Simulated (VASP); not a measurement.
# NdTl2P3 (P-6m2) in VASP: notebook

The runs below take NdTl2P3 through relaxation of cell and atoms, single point, with PBE.

Everything below comes from runs of VASP 6.6.1. Logs are shortened: lines on timing, memory, paths and dates and some standing lists are left out, and cuts for length are marked.

### 1 The cell of the first run

Symmetry: P-6m2, No. 187, hexagonal system. Conventional cell: a = 5.438 Å, b = 5.438 Å, c = 6.957 Å, α = 90.00°, β = 90.00°, γ = 120.00°. Nd (site symmetry -6m2) has 6 P at 3.14 Å and 2 Tl at 3.48 Å within 4.1 Å. Tl (site symmetry -6m2) has 5 P at 3.14 to 3.48 Å and 3 Tl at 3.14 Å within 4.1 Å. Tl (site symmetry -6m2) has 3 P at 3.14 Å and 3 Tl at 3.14 Å and 2 Nd at 3.48 Å within 4.1 Å. P (site symmetry -6m2) has 3 P at 3.14 Å and 3 Nd at 3.14 Å and 2 Tl at 3.48 Å within 4.1 Å. Within 4.1 Å of P (site symmetry -6m2) lie 3 Nd at 3.14 Å and 5 P at 3.14 to 3.48 Å. Within 4.1 Å of P (site symmetry -6m2) lie 6 Tl at 3.14 Å and 2 P at 3.48 Å.

The cell was generated, and may not be a known phase.

### 2 Relaxation of cell and atoms, PBE

File INCAR:

```
SYSTEM = NdTl2P3
PREC = Accurate ; ENCUT = 500
EDIFF = 1E-7 ; ISMEAR = 0
SIGMA = 0.2 ; LREAL = .False.
LASPH = .True. ; NELM = 200
ALGO = Normal ; ISIF = 3
LWAVE = .False. ; LCHARG = .False.
GGA = PE ; IBRION = 2
NSW = 36 ; EDIFFG = -0.08
GGA_COMPAT = .False. ; NELMIN = 4
LMAXMIX = 6
```

File KPOINTS:

```
regular mesh
0
Gamma
  4 4 3
  0 0 0
```

File POSCAR:

```
NdTl2P3
1.0
    5.4383210400      0.0000000000      0.0000000000
   -2.7191605200      4.7097241800      0.0000000000
    0.0000000000      0.0000000000      6.9565282100
Nd Tl P
1 2 3
Direct
    0.3333333300      0.6666666700      0.0000000000
    0.6666666700      0.3333333300      0.5000000000
    0.3333333300      0.6666666700      0.5000000000
    0.6666666700      0.3333333300      0.0000000000
    0.0000000000      0.0000000000      0.0000000000
    0.0000000000      0.0000000000      0.5000000000
```

Potentials or basis: VASP PAW PBE potentials, release 64 (Nd_3, Tl_d, P), 4f in core.

Command:

```sh
cat potpaw_PBE.64/Nd_3/POTCAR potpaw_PBE.64/Tl_d/POTCAR potpaw_PBE.64/P/POTCAR > POTCAR
mpirun -np 1 vasp_std > vasp.out
```

OUTCAR:

```text
SYSTEM = NdTl2P3
   PREC = Accurate
   ENCUT = 500
   EDIFF = 1E-7
   ISMEAR = 0
   LREAL = .False.
   LASPH = .True.
   NELM = 200
   ISIF = 3
   GGA = PE
   IBRION = 2
   NSW = 36
   EDIFFG = -0.08
   NELMIN = 4

 ion  position               nearest neighbor table
   1  0.333  0.667  0.000-   5 3.14   4 3.14   4 3.14   5 3.14   5 3.14   4 3.14   3 3.48   3 3.48

   2  0.667  0.333  0.500-   6 3.14   3 3.14   3 3.14   6 3.14   6 3.14   3 3.14   4 3.48   4 3.48

   3  0.333  0.667  0.500-   6 3.14   2 3.14   2 3.14   6 3.14   6 3.14   2 3.14   1 3.48   1 3.48

   4  0.667  0.333  0.000-   1 3.14   1 3.14   1 3.14   2 3.48   2 3.48
   5  0.000  0.000  0.000-   1 3.14   1 3.14   1 3.14
   6  0.000  0.000  0.500-   2 3.14   3 3.14   2 3.14   3 3.14   2 3.14   3 3.14

  LATTYP: Found a hexagonal cell.
 ALAT       =     5.4383210400
 C/A-ratio  =     1.2791683608

  Lattice vectors:

 A1 = (   5.4383210400,   0.0000000000,   0.0000000000)
 A2 = (  -2.7191605200,   4.7097241800,   0.0000000000)
 A3 = (   0.0000000000,   0.0000000000,   6.9565282100)

Analysis of symmetry for initial positions (statically):
=====================================================================
 Subroutine PRICEL returns:
 Original cell was already a primitive cell.

 Routine SETGRP: Setting up the symmetry group for a
 hexagonal supercell.

 Subroutine GETGRP returns: Found 12 space group operations
 (whereof 12 operations were pure point group operations)
 out of a pool of 24 trial point group operations.

The static configuration has the point symmetry D_3h.

Analysis of symmetry for dynamics (positions and initial velocities):
=====================================================================
 Subroutine PRICEL returns:
 Original cell was already a primitive cell.

 Routine SETGRP: Setting up the symmetry group for a
 hexagonal supercell.

 Subroutine GETGRP returns: Found 12 space group operations
 (whereof 12 operations were pure point group operations)
 out of a pool of 24 trial point group operations.

The dynamic configuration has the point symmetry D_3h.

 Subroutine INISYM returns: Found 12 space group operations
 (whereof 12 operations are pure point group operations),
 and found     1 'primitive' translations

----------------------------------------------------------------------------------------

                                     Primitive cell

  volume of cell :     178.1775

  direct lattice vectors                    reciprocal lattice vectors
     5.438321040  0.000000000  0.000000000     0.183880281  0.106163330  0.000000000
    -2.719160520  4.709724180  0.000000000     0.000000000  0.212326659  0.000000000
     0.000000000  0.000000000  6.956528210     0.000000000  0.000000000  0.143749866

  length of vectors
     5.438321040  5.438321045  6.956528210     0.212326659  0.212326659  0.143749866

  position of ions in fractional coordinates (direct lattice)
     0.333333330  0.666666670  0.000000000
     0.666666670  0.333333330  0.500000000
     0.333333330  0.666666670  0.500000000
     0.666666670  0.333333330  0.000000000
     0.000000000  0.000000000  0.000000000
     0.000000000  0.000000000  0.500000000

  ion indices of the primitive-cell ions
   primitive index   ion index
                 1           1
                 2           2
                 3           3
                 4           4
                 5           5
                 6           6

----------------------------------------------------------------------------------------

 KPOINTS: regular mesh

Automatic generation of k-mesh.
 Grid dimensions read from file:
 generate k-points for:    4    4    3

 Generating k-lattice:

  Cartesian coordinates                     Fractional coordinates (reciprocal lattice)
     0.045970070  0.026540832  0.000000000     0.250000000 -0.000000000  0.000000000
     0.000000000  0.053081665  0.000000000     0.000000000  0.250000000  0.000000000
     0.000000000  0.000000000  0.047916622     0.000000000  0.000000000  0.333333333

  Length of vectors
     0.053081665  0.053081665  0.047916622

  Shift w.r.t. Gamma in fractional coordinates (k-lattice)
     0.000000000  0.000000000  0.000000000

 Subroutine IBZKPT returns following result:
 ===========================================

 Found      8 irreducible k-points:

 Following reciprocal coordinates:
            Coordinates               Weight
  0.000000  0.000000  0.000000      1.000000
  0.250000  0.000000  0.000000      6.000000
  0.500000  0.000000  0.000000      3.000000
  0.250000  0.250000  0.000000      6.000000
  0.000000  0.000000  0.333333      2.000000
  0.250000  0.000000  0.333333     12.000000
  0.500000  0.000000  0.333333      6.000000
  0.250000  0.250000  0.333333     12.000000
   k-points           NKPTS =      8   k-points in BZ     NKDIM =      8   number of bands    NBANDS=     31
   number of dos      NEDOS =    301   number of ions     NIONS =      6
   total plane-waves  NPLWV =  86400
   dimension x,y,z NGX =    40 NGY =   40 NGZ =   54
   dimension x,y,z NGXF=    80 NGYF=   80 NGZF=  108
   ions per type =               1   2   3
   NGX,Y,Z   is equivalent  to a cutoff of  12.23, 12.23, 12.90 a.u.
   NGXF,Y,Z  is equivalent  to a cutoff of  24.46, 24.46, 25.81 a.u.
 SYSTEM =  NdTl2P3
   PREC   = accura    normal or accurate (medium, high low for compatibility)
   ISTART =      0    job   : 0-new  1-cont  2-samecut
   ICHARG =      2    charge: 1-file 2-atom 10-const
   ISPIN  =      1    spin polarized calculation?
   LNONCOLLINEAR =      F non collinear calculations
   LSORBIT =      F    spin-orbit coupling
   LASPH  =      T    aspherical Exc in radial PAW
   ENCUT  =  500.0 eV  36.75 Ry    6.06 a.u.   9.92  9.92 12.68*2*pi/ulx,y,z
   NELM   =    200;   NELMIN=  4; NELMDL= -5     # of ELM steps
   EDIFF  = 0.1E-06   stopping-criterion for ELM
   LREAL  =      F    real-space projection
   EDIFFG = -.8E-01   stopping-criterion for IOM
   NSW    =     36    number of steps for IOM
   IBRION =      2    ionic relax: 0-MD 1-quasi-New 2-CG
   NFREE  =      1    steps in history (QN), initial steepest desc. (CG)
   ISIF   =      3    stress and relaxation
   ISYM   =      2    0-nonsym 1-usesym 2-fastsym
   POTIM  = 0.5000    time-step for ionic-motion
   TEBEG  =    0.0;   TEEND  =   0.0 temperature during run
   PSTRESS=    0.0 pullay stress
   NELECT =      52.0000    total number of electrons
   NUPDOWN=      -1.0000    fix difference up-down
   EMIN   =  10.00;   EMAX   =-10.00  energy-range for DOS
   EFERMI =   0.00;   METHOD = LEGACY
   ISMEAR =     0;   SIGMA  =   0.20  broadening in eV -4-tet -1-fermi 0-gaus
   EFERMI_NEDOS =   21; number of points for ismear=-14 and -15
   IALGO  =     38    algorithm
   IMIX   =      4    mixing-type and parameters
     AMIX     =   0.40;   BMIX     =  1.00
     AMIX_MAG =   1.60;   BMIX_MAG =  1.00
  volume/ion in A,a.u.               =      29.70       200.40
  Fermi-wavevector in a.u.,A,eV,Ry     =   1.085905  2.052062 16.043836  1.179189
  Thomas-Fermi vector in A             =   2.222029
   LORBIT       =      0    0 simple, 1 ext, 2 COOP (PROOUT), +10 PAW based schemes
   GGA     = PE    functional components
   LHFCALC =     F    Hartree Fock is set to
   AEXX    =    0.0000 exact exchange contribution
   IVDW    =     0    specifies the selected vdW correction
   LEPSILON=     F    determine dielectric tensor
   LRPA    =     F    only Hartree local field effects (RPA)
 conjugate gradient relaxation of ions
 non-spin polarized calculation
 Gauss-broadening in eV      SIGMA  =   0.20
  energy-cutoff  :      500.00
  volume of cell :      178.18
 maximum number of plane-waves:      4540
 NGX is ok and might be reduce to    40

--------------------------------------- Ionic step        1  -------------------------------------------

 number of electron      51.9999996 magnetization

 Free energy of the ion-electron system (eV)
  ---------------------------------------------------
  ext. energy  EPLUGINS =         0.00000000
  ---------------------------------------------------
  free energy    TOTEN  =       -23.23520661 eV

  energy without entropy =      -23.13996134  energy(sigma->0) =      -23.18758397

 E-fermi :   3.6671     XC(G=0):  -9.1839

 val. band max:        3.5780488888   @ k =   0.2500   0.2500   0.3333
 cond. band min:       3.7010924970   @ k =   0.5000   0.0000   0.3333
 fundamental gap:      0.1230436082
 Fermi energy:         3.6671165163

 k-point     1 :       0.0000    0.0000    0.0000
  band No.  band energies     occupation
      1     -34.5946      2.00000
      2     -15.8236      2.00000
      3     -15.5863      2.00000
      4     -15.5863      2.00000
      5      -7.7790      2.00000
      6      -7.4579      2.00000
[... 498 lines left out ...]
  energy  without entropy=      -23.6850822258  energy(sigma->0) =      -23.73232774

--------------------------------------- Ionic step        7  -------------------------------------------

 number of electron      52.0000002 magnetization

 E-fermi :   5.3712     XC(G=0): -10.0760

 val. band max:        5.3151946242   @ k =   0.2500   0.2500   0.3333
 cond. band min:       5.3969386913   @ k =   0.2500   0.2500   0.0000
 fundamental gap:      0.0817440671
 Fermi energy:         5.3712148870

 k-point     1 :       0.0000    0.0000    0.0000
  band No.  band energies     occupation
      1     -32.2970      2.00000
      2     -13.6304      2.00000
      3     -13.4127      2.00000
      4     -13.4127      2.00000
      5      -6.5366      2.00000
      6      -5.9788      2.00000
[... 298 lines left out ...]
  energy  without entropy=      -23.6850049714  energy(sigma->0) =      -23.73234492

--------------------------------------- Ionic step        8  -------------------------------------------

 number of electron      52.0000004 magnetization

 Free energy of the ion-electron system (eV)
  ---------------------------------------------------
  ext. energy  EPLUGINS =         0.00000000
  ---------------------------------------------------
  free energy    TOTEN  =       -23.78352923 eV

  energy without entropy =      -23.68301605  energy(sigma->0) =      -23.73327264

 E-fermi :   5.1635     XC(G=0):  -9.9782

 val. band max:        5.1116953656   @ k =   0.2500   0.2500   0.3333
 cond. band min:       5.1725001023   @ k =   0.2500   0.2500   0.0000
 fundamental gap:      0.0608047367
 Fermi energy:         5.1634682359

 k-point     1 :       0.0000    0.0000    0.0000
  band No.  band energies     occupation
      1     -32.5787      2.00000
      2     -13.8944      2.00000
      3     -13.6771      2.00000
      4     -13.6771      2.00000
      5      -6.6481      2.00000
      6      -6.1525      2.00000
[... 294 lines left out ...]
  FREE ENERGIE OF THE ION-ELECTRON SYSTEM (eV)
  ---------------------------------------------------
  free  energy   TOTEN  =       -23.7835292347 eV

  energy  without entropy=      -23.6830160502  energy(sigma->0) =      -23.73327264

 reached required accuracy - stopping structural energy minimisation
```

Run time: 5.8 min. Hardware: 1 thread of Intel Xeon Platinum 8488C (Sapphire Rapids), shared host; peak memory 0.32 GiB.

Results:

```
Free energy                           : -23.7835 eV
Relaxed volume                        : 25.06 Å³/atom
Relaxed cell                          : a = 5.303 Å, b = 5.303 Å, c = 6.173 Å, α = 90.00°, β = 90.00°, γ = 120.00°
Space group after relaxing (to 0.1 Å) : P-6m2 (No. 187)
Energy gained by relaxing             : 91.4 meV/atom
Ionic steps                           : 8
Pressure after relaxing               : -0.4 GPa
Band gap on the k mesh                : zero (bands 26 and 27 overlap by 0.59 eV)
```

Stress tensor (GPa, compression positive):
```
-0.50  0.00  0.00
 0.00 -0.50  0.00
 0.00  0.00 -0.31
```

Step by step:
```
step  energy change (eV)  largest force (eV/Å)  pressure (GPa)  volume (Å³)
   1              0.0000                0.0000           -4.75       178.18
   2             -0.3597                0.0000            0.06       156.41
   3             -0.3598                0.0000            0.01       156.56
   4             -0.4929                0.0000            0.18       151.79
   5             -0.5433                0.0000            0.64       147.81
   6             -0.5444                0.0000            0.80       146.95
   7             -0.5445                0.0000            0.76       147.14
   8             -0.5483                0.0000           -0.44       150.36
```

Final structure:
```
Nd Tl P
1.0
     5.30325    0.00000    0.00000
    -2.65163    4.59275    0.00000
     0.00000    0.00000    6.17333
Nd Tl P
1 2 3
Direct
  0.33333 0.66667 0.00000
  0.66667 0.33333 0.50000
  0.33333 0.66667 0.50000
  0.66667 0.33333 0.00000
  0.00000 0.00000 0.00000
  0.00000 0.00000 0.50000
```

Caveat: the volume moved by over 15 % at a fixed basis, so the end points are rough; spin-orbit coupling is left out, which moves the levels of the heavy elements; the 4f electrons are frozen in the core, so they carry no moment and show no levels.

### 3 Single point, PBE

This run uses another cell than the first one, of 30.16 Å³/atom.

File INCAR:

```
SYSTEM = NdTl2P3
PREC = Accurate
ENCUT = 500
EDIFF = 1E-6
ISMEAR = 0
SIGMA = 0.1
LREAL = .FALSE.
LASPH = .TRUE.
NELM = 200
ALGO = Normal
ISIF = 2
LWAVE = .FALSE.
LCHARG = .FALSE.
GGA = PE
NBANDS = 35
GGA_COMPAT = .FALSE.
LMAXMIX = 6
```

File KPOINTS:

```
Automatic mesh
0
G
  6 6 6
  0 0 0
```

File POSCAR:

```
NdTl2P3
1.0
    6.2871716164      0.0000000000      0.0000000000
   -3.1435858082      5.4448503378      0.0000000000
    0.0000000000      0.0000000000      5.2853166189
Nd Tl P
1 2 3
Direct
    0.3333333333      0.6666666667      0.0000000000
    0.6666666667      0.3333333333      0.5000000000
    0.0000000000      0.0000000000      0.0000000000
    0.2138292370      0.7861707630      0.5000000000
    0.2138292370      0.4276584739      0.5000000000
    0.5723415261      0.7861707630      0.5000000000
```

Potentials or basis: VASP PAW PBE potentials, release 64 (Nd_3, Tl_d, P), 4f in core.

Command:

```sh
cat potpaw_PBE.64/Nd_3/POTCAR potpaw_PBE.64/Tl_d/POTCAR potpaw_PBE.64/P/POTCAR > POTCAR
mpirun -np 1 vasp_std > vasp.out
```

Run time: 2.8 min. Hardware: 1 thread of Intel Xeon Platinum 8488C (Sapphire Rapids), shared host; peak memory 0.38 GiB.

It converged, with:

| Quantity | Value |
| --- | --- |
| Free energy | -26.2996 eV |
| Pressure | -0.1 GPa |
| Largest force | 0.086 eV/Å |
| Band gap on the k mesh | zero (bands 26 and 27 overlap by 0.84 eV) |

Forces on the atoms (eV/Å):
```
Nd   0.000  0.000  0.000
Tl   0.000  0.000  0.000
Tl   0.000  0.000  0.000
P    0.074 -0.043  0.000
P    0.000  0.086  0.000
P   -0.074 -0.043  0.000
```

Stress tensor (GPa, compression positive):
```
-0.17  0.00  0.00
 0.00 -0.17  0.00
 0.00  0.00  0.01
```

Levels at points of the mesh, in eV from the Fermi level:
```tsv
k point	band 24	band 25	band 26	band 27	band 28	band 29
(0.00, 0.00, 0.00)	-2.35	-2.35	0.57	0.57	1.43	1.78
(0.50, 0.00, 0.00)	-2.37	-2.37	-0.48	0.08	1.31	1.36
(0.00, 0.00, 0.50)	-1.84	-1.84	0.20	0.54	0.54	1.84
(0.50, 0.00, 0.50)	-1.81	-1.63	-0.04	0.01	0.42	1.31
```

Caveat: spin-orbit coupling is left out, which moves the levels of the heavy elements; the 4f electrons are frozen in the core, so they carry no moment and show no levels.

The gap in the log of VASP goes by the Fermi energy; the results here count the filled bands.